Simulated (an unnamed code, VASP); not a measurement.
# One calculation of InWS3, two programs

```
In W S
1.0
     4.74180    0.00000    0.00000
     0.00000    3.35877    3.45606
     0.00000   -3.35877    3.45606
In W S
1 1 3
Direct
  0.00000 0.03183 0.03183
  0.50000 0.51062 0.51062
  0.00000 0.44473 0.44473
  0.50000 0.47246 0.97916
  0.50000 0.97916 0.47246
```

Change from the starting cell: species swapped into the RbNbO3 type (Amm2, No. 38).

Alike in both runs: task relaxation of cell and atoms; functional PBE; k mesh 8 × 8 × 8; occupations gaussian, width 0.1 eV; no spin polarisation.

|  | VASP | unnamed code |
| --- | --- | --- |
| version | VASP 6.6.1 | unnamed code |
| potentials or method | VASP PAW PBE potentials, release 64 (In_d, W_sv, S), cutoff 500 eV | scalar-relativistic, plane waves, PAW |
| valence electrons in the cell | 45 | 45 |

```csv
,VASP,unnamed code,unnamed code less VASP
"gap on the k mesh at the Fermi level, each at its own relaxed structure (eV)",none,none,-
relaxed volume (Å³/atom),21.69,21.70,+0.019
relaxed cell length with the largest relative difference (Å),4.763,4.765,+0.0018
```

A gap of «none» marks a metal or a gap that the smearing closes.

Spin-orbit coupling is off throughout.

How long it took:

|  | VASP | unnamed code |
| --- | --- | --- |
| wall time | not given | 9.9 min |
| run on | 1 core | 1 thread |
| processor | Intel Xeon 6975P-C (Granite Rapids) | Intel Xeon at 2.5 GHz (Skylake/Cascade Lake) |
| launch command | `mpirun -np 1 vasp_std > vasp.out` | `dft run input.yaml --threads 1 --pin off --max-ram 2560MiB --backend cpu --events-out ev --progress --plain --runs-dir out` |

Each run was timed once on a shared host, so it is rough. The unnamed code's time covers its whole relaxation, of 9 steps. The unnamed code was a development build.
